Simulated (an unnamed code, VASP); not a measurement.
## CdSe: VASP beside the unnamed code

```xyz
2
Lattice="0.0000 3.0582 3.0582 3.0582 0.0000 3.0582 3.0582 3.0582 0.0000" Properties=species:S:1:pos:R:3 pbc="T T T"
Cd    0.0000    0.0000    0.0000
Se    1.5291    1.5291    1.5291
```

Alike in both runs: task single point; functional r2SCAN; k mesh 5 × 5 × 5; occupations tetrahedron; no spin polarisation.

|  | VASP | unnamed code |
| --- | --- | --- |
| version | VASP 6.6.1 | unnamed code |
| potentials or method | VASP PAW PBE potentials, release 64 (Cd, Se) | PAW plane waves |
| plane-wave cutoff (eV) | 550 | 500 |
| valence electrons in the cell | 18 | 36 |

The unnamed code gave:

| Quantity | Value |
| --- | --- |
| gap on the k mesh at the Fermi level (eV) | 1.06 |
| pressure (GPa) | 0.5 |

Task: Which values does VASP return?

Result: gap on the k mesh at the Fermi level (eV): 1.04; pressure (GPa): 0.7.

VASP's potentials were made for PBE, not for r2SCAN. The functional is the same, so the differences come from potentials, cutoffs and numerics. VASP's potentials hold 18 valence electrons a cell and the unnamed code's 36, so a difference there can come from the potentials and not from the codes. The unnamed code's warnings: band table not solved further, tetrahedron derivatives may miss energy slope.
